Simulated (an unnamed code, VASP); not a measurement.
## Two plane-wave programs on Bi

Contents of INCAR:

```
PREC = Accurate
ENCUT = 600
EDIFF = 1E-6
ISMEAR = 0
SIGMA = 0.1
LREAL = False
LASPH = True
NELM = 80
ALGO = Fast
ISIF = 3
LWAVE = False
LCHARG = False
GGA = PS
IBRION = 2
NSW = 80
EDIFFG = -0.05
```

The input KPOINTS:

```
Automatic mesh
0
Gamma
  10 10 10
```

File POSCAR:

```
Bi
1.0
    0.0000000000      1.8421448367      1.8421448367
    1.8421448367      0.0000000000      1.8421448367
    1.8421448367      1.8421448367      0.0000000000
Bi
1
Direct
    0.0000000000      0.0000000000      0.0000000000
```

Input for the unnamed code:

```yaml
crystal:
  lattice:
    - [0.0, 1.8421448367, 1.8421448367]
    - [1.8421448367, 0.0, 1.8421448367]
    - [1.8421448367, 1.8421448367, 0.0]
  atoms:
    - { symbol: Bi, position: [0.0, 0.0, 0.0] }
basis:
  ecutwfc: 420
kpoints:
  mp_grid: { grid: [10, 10, 10] }
hamiltonian:
  xc: pbesol
scf:
  occupations: { method: gaussian, width: 0.1 }
output:
  forces: true
  stress: true
  eigenvalues: true
relax:
  adjacent_minimum: "off"
  f_tol: 0.05
  max_steps: 60
  cell: { stress_tol: 0.5 }
```

Alike in both runs: task relaxation of cell and atoms; functional PBEsol; k mesh 10 × 10 × 10; occupations gaussian, width 0.1 eV; no spin polarisation.

```csv
,VASP,unnamed code
version,VASP 6.6.1,unnamed code
potentials or method,"VASP PAW PBE potentials, release 64 (Bi_d), cutoff 600 eV","scalar-relativistic, plane waves, PAW"
valence electrons in the cell,15,15
```

```csv
,VASP,unnamed code,unnamed code less VASP
"gap on the k mesh at the Fermi level, each at its own relaxed structure (eV)",none,none,-
relaxed volume (Å³/atom),29.89,30.21,+0.319
relaxed cell length with the largest relative difference (Å),3.484,3.496,+0.0124
```

VASP's potentials were made for PBE, not for PBEsol. A gap of «none» marks a metal or a gap that the smearing closes.

Spin-orbit coupling is off throughout. Noted on VASP's run: the volume moved by over 15 %.
